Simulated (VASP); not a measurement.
Crystal: Y.

```
Y
1.0
     3.64740    0.00000    0.00000
    -1.82370    3.15874    0.00000
     0.00000    0.00000    5.73060
Y
2
Direct
  0.33333 0.66667 0.25000
  0.66667 0.33333 0.75000
```

| Quantity | Value |
| --- | --- |
| Program | VASP 6.6.1 |
| Task | relaxation of volume and atoms at fixed shape |
| Functional | PBEsol |
| Potentials or basis | VASP PAW PBE potentials, release 64 (Y_sv) |
| Cutoff | 600 eV |
| k mesh | 13 × 13 × 7 |
| Occupations | methfessel-paxton, width 0.1 eV |
| Spin | no spin polarisation |

At the start: pressure -2.1 GPa; volume 33.01 Å³/atom.

Question: How do energy, volume and symmetry change on relaxing?

Answer: Over 3 steps the energy falls by 12.3 meV/atom and the volume is 31.23 Å³/atom (-5.4 %); space group P6_3/mmc (No. 194, to 0.1 Å) before and after.

The path:
| step | energy change (eV) | largest force (eV/Å) | pressure (GPa) | volume (Å³) |
| --- | --- | --- | --- | --- |
| 1 | 0.0000 | 0.0000 | -2.15 | 66.02 |
| 2 | -0.0238 | 0.0000 | 0.38 | 61.88 |
| 3 | -0.0245 | 0.0000 | 0.02 | 62.46 |

Final structure:
```yaml
crystal:
  lattice:
    - [3.58048, 0.00000, 0.00000]
    - [-1.79024, 3.10078, 0.00000]
    - [0.00000, 0.00000, 5.62545]
  atoms:
    - { symbol: Y, position: [0.33333, 0.66667, 0.25000] }
    - { symbol: Y, position: [0.66667, 0.33333, 0.75000] }
```

Caveat: the PAW data sets were made with another functional, which shifts forces and pressure a little.

Timing: the PBEsol cell relaxation behind this (2 atoms in its input) took 4.4 min on one MPI rank of Intel Xeon 6975P-C (Granite Rapids). The command was `mpirun -np 1 vasp_std > vasp.out`. The host was shared with other jobs.
